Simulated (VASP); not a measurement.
# CoSn (P6/mmm) in VASP: further runs, part 2 of 2

VASP 6.6.1. The steps go on from the part before.

**3. Relaxation of shape and atoms at fixed volume, PBE (17.64 Å³/atom)**

This run uses another cell than the first one, of 17.64 Å³/atom.

File INCAR:

```
SYSTEM = CoSn
  ALGO = Fast
  EDIFF = 1E-6
  EDIFFG = -0.01
  ENCUT = 600
  GGA = PE
  IBRION = 2
  ISIF = 4
  ISMEAR = 0
  LASPH = .True.
  LCHARG = .False.
  LREAL = .False.
  LWAVE = .False.
  NELM = 80
  NSW = 50
  PREC = Accurate
  SIGMA = 0.1
```

File KPOINTS:

```
k-points
0
Gamma
  12 12 8
  0 0 0
```

File POSCAR:

```
CoSn
1.0
    5.3490298473      0.0000000000      0.0000000000
   -2.6745149236      4.6323957333      0.0000000000
    0.0000000000      0.0000000000      4.2721744377
Co Sn
3 3
Direct
    0.0000000000      0.5000000000      0.0000000000
    0.5000000000      0.5000000000      0.0000000000
    0.5000000000      0.0000000000      0.0000000000
    0.6666666667      0.3333333333      0.5000000000
    0.3333333333      0.6666666667      0.5000000000
    0.0000000000      0.0000000000      0.0000000000
```

Potentials or basis: VASP PAW PBE potentials, release 64 (Co, Sn_d).

The run is started by

```console
cat potpaw_PBE.64/Co/POTCAR potpaw_PBE.64/Sn_d/POTCAR > POTCAR
mpirun -np 1 vasp_std > vasp.out
```

OUTCAR:

```text
SYSTEM = CoSn
   EDIFF = 1E-6
   EDIFFG = -0.01
   ENCUT = 600
   GGA = PE
   IBRION = 2
   ISIF = 4
   ISMEAR = 0
   LASPH = .True.
   LREAL = .False.
   NELM = 80
   NSW = 50
   PREC = Accurate

 ion  position               nearest neighbor table
   1  0.000  0.500  0.000-   4 2.64   5 2.64   4 2.64   5 2.64   6 2.67   6 2.67   3 2.67   3 2.67
                             2 2.67   2 2.67
   2  0.500  0.500  0.000-   4 2.64   5 2.64   4 2.64   5 2.64   3 2.67   3 2.67   6 2.67   6 2.67
                             1 2.67   1 2.67
   3  0.500  0.000  0.000-   4 2.64   5 2.64   4 2.64   5 2.64   2 2.67   2 2.67   1 2.67   1 2.67
                             6 2.67   6 2.67
   4  0.667  0.333  0.500-   3 2.64   3 2.64   1 2.64   1 2.64   2 2.64   2 2.64   5 3.09   5 3.09
                             5 3.09   6 3.76   6 3.76   6 3.76   6 3.76   6 3.76   6 3.76
   5  0.333  0.667  0.500-   3 2.64   3 2.64   1 2.64   1 2.64   2 2.64   2 2.64   4 3.09   4 3.09
                             4 3.09   6 3.76   6 3.76   6 3.76   6 3.76   6 3.76   6 3.76
   6  0.000  0.000  0.000-   1 2.67   1 2.67   2 2.67   2 2.67   3 2.67   3 2.67   5 3.76   4 3.76
                             5 3.76   4 3.76   4 3.76   4 3.76   5 3.76   5 3.76   4 3.76   5 3.76

[... 194 lines left out ...]

 E-fermi :   9.3482     XC(G=0): -11.5499

 val. band max:        9.3287800124   @ k =   0.3333   0.0000   0.1250
 cond. band min:       9.3758050894   @ k =   0.2500  -0.0000   0.0000
 fundamental gap:      0.0470250770
 Fermi energy:         9.3481703890

 k-point     1 :       0.0000    0.0000    0.0000
  band No.  band energies     occupation
      1     -12.1544      2.00000
      2     -12.0447      2.00000
      3     -12.0447      2.00000
      4     -11.9966      2.00000
      5     -11.9966      2.00000
      6     -11.8941      2.00000
[... 1045 lines left out ...]
     40      12.6984      0.00000
     41      13.4281      0.00000

 [... further k-points ...]
[... 5 lines left out ...]
  --------------------------------------------------------------------------------------
  -------------------------------------------------------------------------------------
  Total       -2.3288680     -2.3288680     -2.3778148     -0.0000000      0.0000000      0.0000000
  in kB      -35.2472963    -35.2472963    -35.9881036     -0.0000000      0.0000000      0.0000000
  external PRESSURE =     -35.4942320 kB  Pullay stress =       0.0000000 kB

 VOLUME and BASIS-vectors are now :
 -----------------------------------------------------------------------------
  energy-cutoff  :      600.00
  volume of cell :      105.86
      direct lattice vectors                 reciprocal lattice vectors
     5.349029847  0.000000000  0.000000000     0.186949789  0.107935511  0.000000000
    -2.674514924  4.632395733  0.000000000     0.000000000  0.215871022  0.000000000
     0.000000000  0.000000000  4.272174438     0.000000000  0.000000000  0.234072839

 POSITION                                       TOTAL-FORCE (eV/Angst)
 -----------------------------------------------------------------------------------
     -1.33726      2.31620      0.00000        -0.000000      0.000000      0.000000
      1.33726      2.31620      0.00000        -0.000000      0.000000      0.000000
      2.67451      0.00000      0.00000        -0.000000      0.000000      0.000000
      2.67451      1.54413      2.13609         0.000000      0.000000     -0.000000
     -0.00000      3.08826      2.13609        -0.000000     -0.000000      0.000000
      0.00000      0.00000      0.00000        -0.000000      0.000000      0.000000
 -----------------------------------------------------------------------------------
    total drift:                               -0.000000      0.000000      0.000000

  FREE ENERGIE OF THE ION-ELECTRON SYSTEM (eV)
  ---------------------------------------------------
  free  energy   TOTEN  =       -33.2237482442 eV

  energy  without entropy=      -33.2107077125  energy(sigma->0) =      -33.21722798

 reached required accuracy - stopping structural energy minimisation
```

OSZICAR:

```text
N       E                     dE             d eps       ncg     rms          rms(c)
DAV:   1     0.722307503980E+03    0.72231E+03   -0.34835E+04  7839   0.287E+03
DAV:   2     0.755686460656E+02   -0.64674E+03   -0.63305E+03  7790   0.684E+02
DAV:   3    -0.299002389888E+02   -0.10547E+03   -0.10279E+03  7966   0.246E+02
DAV:   4    -0.355842482161E+02   -0.56840E+01   -0.56190E+01  9282   0.618E+01
DAV:   5    -0.357679524873E+02   -0.18370E+00   -0.18353E+00 10575   0.104E+01    0.142E+01
RMM:   6    -0.376743227580E+02   -0.19064E+01   -0.37192E+01  7805   0.431E+01    0.162E+01
RMM:   7    -0.334739225658E+02    0.42004E+01   -0.11338E+01  7913   0.274E+01    0.382E+00
RMM:   8    -0.332247562206E+02    0.24917E+00   -0.93964E-01  8231   0.490E+00    0.113E+00
RMM:   9    -0.332207979123E+02    0.39583E-02   -0.19489E-01 10448   0.284E+00    0.227E-01
RMM:  10    -0.332230918253E+02   -0.22939E-02   -0.34956E-02 10922   0.105E+00    0.142E-01
RMM:  11    -0.332236080431E+02   -0.51622E-03   -0.59798E-03 11817   0.423E-01    0.692E-02
RMM:  12    -0.332237217499E+02   -0.11371E-03   -0.10759E-03 12256   0.181E-01    0.268E-02
RMM:  13    -0.332237398576E+02   -0.18108E-04   -0.23459E-04 12491   0.764E-02    0.121E-02
RMM:  14    -0.332237466373E+02   -0.67797E-05   -0.69698E-05 11085   0.378E-02    0.645E-03
RMM:  15    -0.332237477645E+02   -0.11272E-05   -0.13502E-05  8489   0.214E-02    0.284E-03
RMM:  16    -0.332237482442E+02   -0.47973E-06   -0.47192E-06  6151   0.129E-02
   1 F= -.33223748E+02 E0= -.33217228E+02  d E =-.332237E+02
```

CONTCAR:

```text
CoSn
   1.00000000000000
     5.3490298472999998    0.0000000000000000    0.0000000000000000
    -2.6745149235999999    4.6323957333000001    0.0000000000000000
     0.0000000000000000    0.0000000000000000    4.2721744377000004
  Co              Sn
     3     3
Direct
     0.0000000000000000    0.5000000000000000    0.0000000000000000
     0.5000000000000000    0.5000000000000000    0.0000000000000000
     0.5000000000000000    0.0000000000000000    0.0000000000000000
     0.6666666667000030    0.3333333332999970    0.5000000000000000
     0.3333333332999970    0.6666666667000030    0.5000000000000000
     0.0000000000000000    0.0000000000000000    0.0000000000000000

  0.00000000E+00  0.00000000E+00  0.00000000E+00
  0.00000000E+00  0.00000000E+00  0.00000000E+00
  0.00000000E+00  0.00000000E+00  0.00000000E+00
  0.00000000E+00  0.00000000E+00  0.00000000E+00
  0.00000000E+00  0.00000000E+00  0.00000000E+00
  0.00000000E+00  0.00000000E+00  0.00000000E+00
```

Run time: 19 min. Hardware: 1 thread of Oxide Virtual Turin-like, shared host; peak memory 0.52 GiB.

Results:

* Free energy: -33.2237 eV
* Pressure after relaxing: -3.5 GPa
* Band gap on the k mesh: zero (an odd number of electrons rules out a gap without spin polarisation)

Final structure:
```
Co Sn
1.0
     5.34903    0.00000    0.00000
    -2.67451    4.63240    0.00000
     0.00000    0.00000    4.27217
Co Sn
3 3
Direct
  0.00000 0.50000 0.00000
  0.50000 0.50000 0.00000
  0.50000 0.00000 0.00000
  0.66667 0.33333 0.50000
  0.33333 0.66667 0.50000
  0.00000 0.00000 0.00000
```

Caveat: the relaxation stopped at its first step, so nothing moved; spin-orbit coupling is left out, which moves the levels of the heavy elements; the run has no spin polarisation. Spin polarisation is off, so any magnetic state and its effect on volume and gap are missing.

**4. Relaxation of shape and atoms at fixed volume, PBE (18.84 Å³/atom)**

This run uses another cell than the first one, of 18.84 Å³/atom.

File INCAR:

```
SYSTEM = CoSn
PREC     = Accurate       ! precision mode
ENCUT    = 600            ! plane-wave cutoff, eV
EDIFF    = 1E-7           ! SCF threshold, eV
ISMEAR   = 0              ! smearing method
SIGMA    = 0.1            ! smearing width, eV
LREAL    = .FALSE.        ! projectors in reciprocal space
LASPH    = .TRUE.         ! aspherical terms in the spheres
NELM     = 60             ! most SCF steps
ALGO     = Fast           ! electronic algorithm
ISIF     = 4              ! what is computed and relaxed
LWAVE    = .FALSE.        ! write WAVECAR
LCHARG   = .FALSE.        ! write CHGCAR
GGA      = PE             ! functional
IBRION   = 2              ! ionic algorithm
NSW      = 50             ! ionic steps
EDIFFG   = -0.01          ! ionic threshold
```

File KPOINTS:

```
regular mesh
0
G
  12 12 8
  0 0 0
```

POSCAR: that of step 3 with these lines changed.

```diff
@@ -2,5 +2,5 @@
 1.0
-    5.3490298473      0.0000000000      0.0000000000
-   -2.6745149236      4.6323957333      0.0000000000
-    0.0000000000      0.0000000000      4.2721744377
+    5.4675593762      0.0000000000      0.0000000000
+   -2.7337796881      4.7350453165      0.0000000000
+    0.0000000000      0.0000000000      4.3668418518
 Co Sn
```

The run is started by

```console
cat potpaw_PBE.64/Co/POTCAR potpaw_PBE.64/Sn_d/POTCAR > POTCAR
mpirun -np 1 vasp_std > vasp.out
```

Wall time 23 min (1 thread of Oxide Virtual Turin-like, shared host); peak memory 0.55 GiB.

The run converged. Its results:

* Free energy: -32.9182 eV
* Pressure after relaxing: -9.7 GPa
* Band gap on the k mesh: zero (an odd number of electrons rules out a gap without spin polarisation)

Final structure:
```yaml
crystal:
  lattice:
    - [5.46756, 0.00000, 0.00000]
    - [-2.73378, 4.73505, 0.00000]
    - [0.00000, 0.00000, 4.36684]
  atoms:
    - { symbol: Co, position: [0.00000, 0.50000, 0.00000] }
    - { symbol: Co, position: [0.50000, 0.50000, 0.00000] }
    - { symbol: Co, position: [0.50000, 0.00000, 0.00000] }
    - { symbol: Sn, position: [0.66667, 0.33333, 0.50000] }
    - { symbol: Sn, position: [0.33333, 0.66667, 0.50000] }
    - { symbol: Sn, position: [0.00000, 0.00000, 0.00000] }
```

Levels at points of the mesh, in eV from the Fermi level:
```tsv
k point	band 32	band 33	band 34	band 35	band 36	band 37
(0.00, 0.00, 0.00)	-0.37	-0.35	-0.35	0.39	0.43	1.18
(0.50, 0.00, 0.00)	-0.36	-0.35	0.63	0.92	1.35	1.63
(0.00, 0.00, 0.50)	-0.42	-0.42	-0.41	-0.34	-0.34	-0.05
(0.50, 0.00, 0.50)	-0.61	-0.41	-0.36	-0.34	-0.16	0.42
```

Caveat: the relaxation stopped at its first step, so nothing moved; spin-orbit coupling is left out, which moves the levels of the heavy elements; the run has no spin polarisation. Spin polarisation is off, so any magnetic state and its effect on volume and gap are missing.

**5. The runs side by side**

| cell | gap on the mesh (eV) | pressure (GPa) |
| --- | --- | --- |
| relaxed from a = 5.400, b = 5.400, c = 4.313 Å, angles 90.0, 90.0, 120.0°, 6 atoms | none | -6.5 |
| relaxed from a = 5.349, b = 5.349, c = 4.272 Å, angles 90.0, 90.0, 120.0°, 6 atoms | none | -3.5 |
| relaxed from a = 5.468, b = 5.468, c = 4.367 Å, angles 90.0, 90.0, 120.0°, 6 atoms | none | -9.7 |

Alike in all rows: task relaxation of shape and atoms at fixed volume; level PBE; potentials or basis VASP PAW PBE potentials, release 64 (Co, Sn_d); no spin polarisation; k mesh 12 × 12 × 8; cutoff (eV) 600; smearing gaussian 0.1 eV.

Caveats: the relaxation stopped at its first step, so nothing moved; spin-orbit coupling is left out, which moves the levels of the heavy elements; the run has no spin polarisation.

Absolute energies hang on the potentials; compare differences alone.
